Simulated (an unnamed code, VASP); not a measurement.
Two plane-wave programs on In2Se3

```xyz
5
Lattice="2.7866 -5.4776 0.0000 2.7866 5.4776 0.0000 0.0000 0.0000 5.9928" Properties=species:S:1:pos:R:3 pbc="T T T"
In    0.0000    0.0000    0.0000
In    0.0000    0.0000    2.9964
Se    2.7866    0.0000    2.9964
Se    2.7866    2.7198    2.9964
Se    2.7866   -2.7198    2.9964
```

Alike in both runs: functional PBE; k mesh 4 × 4 × 4; occupations gaussian, width 0.1 eV; no spin polarisation.

The unnamed code relaxed the structure, and its values are those at the end. VASP's run is a single point on that final structure, the one shown.

|  | VASP | unnamed code |
| --- | --- | --- |
| version | VASP 6.6.1 | unnamed code |
| potentials or method | VASP PAW PBE potentials, release 64 (In_d, Se), cutoff 520 eV | scalar-relativistic, plane waves, PAW |
| valence electrons in the cell | 44 | 74 |

The unnamed code gave:

| Property | Result |
| --- | --- |
| gap on the k mesh at the Fermi level (eV) | none |
| pressure (GPa) | 0.0 |
| rms of the force components (eV/Å) | 0.012 |

Problem. Which values does VASP return?

Solution. gap on the k mesh at the Fermi level (eV): none; pressure (GPa): 0.0; rms of the force components (eV/Å): 0.011.

A gap of «none» marks a metal or a gap that the smearing closes. VASP's potentials hold 44 valence electrons a cell and the unnamed code's 74, so a difference there can come from the potentials and not from the codes.

Run times:

|  | unnamed code | VASP |
| --- | --- | --- |
| wall time | 114 s | not given |
| run on | 1 thread | 1 core |
| processor | Intel Xeon Platinum 8223CL (Skylake/Cascade Lake) | Intel Xeon 6975P-C (Granite Rapids) |
| launch command | `dft run input.yaml --threads 1 --pin off --max-ram 2560MiB --backend cpu --events-out ev --progress --plain --runs-dir out` | `mpirun -np 1 vasp_std > vasp.out` |

Each run was timed once on a shared host, so it is rough. The unnamed code's time covers its whole relaxation, of 15 steps. The unnamed code was a development build. These times show the scale of the cost.
